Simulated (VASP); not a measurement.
Crystal: GePt3.

```
CELL_PARAMETERS angstrom
5.14597 0.00000 0.00000
0.00000 5.14597 0.00000
0.00000 0.00000 5.14597
ATOMIC_POSITIONS crystal
Ge 0.00000 0.00000 0.00000
Ge 0.50000 0.50000 0.50000
Pt 0.25000 0.00000 0.50000
Pt 0.50000 0.75000 0.00000
Pt 0.75000 0.00000 0.50000
Pt 0.50000 0.25000 0.00000
Pt 0.00000 0.50000 0.75000
Pt 0.00000 0.50000 0.25000
```

Base run:

```yaml
Program: VASP 6.6.1
Functional: LDA
Potentials_or_basis: VASP PAW LDA potentials, release 64 (Ge_d, Pt)
Cutoff: 500 eV
k_mesh: 4 × 4 × 4
Occupations: fermi-dirac, width 0.1 eV
Spin: no spin polarisation
```

Its results: band gap on the k mesh zero (bands 44 and 45 overlap by 0.64 eV); pressure -16.5 GPa.

Task: The run is repeated on the same cell with these changes: functional from LDA to PBE; potentials or basis from VASP PAW LDA potentials, release 64 (Ge_d, Pt) to VASP PAW PBE potentials, release 64 (Ge_d, Pt). What comes out?

Result: Band gap on the k mesh zero (bands 44 and 45 overlap by 0.64 eV); pressure -6.2 GPa.

Caveats: the cell stands under tension; spin-orbit coupling is left out, which moves the levels of the heavy elements.

Wall-clock times with 8 atoms in the input: LDA single point, 65 s; PBE single point, 68 s. They ran on one MPI rank of AMD EPYC (Zen 3). Launch command: `mpirun -np 1 vasp_std > vasp.out`. This isn't a like-for-like benchmark. The hosts were shared with other jobs, which can slow a run.
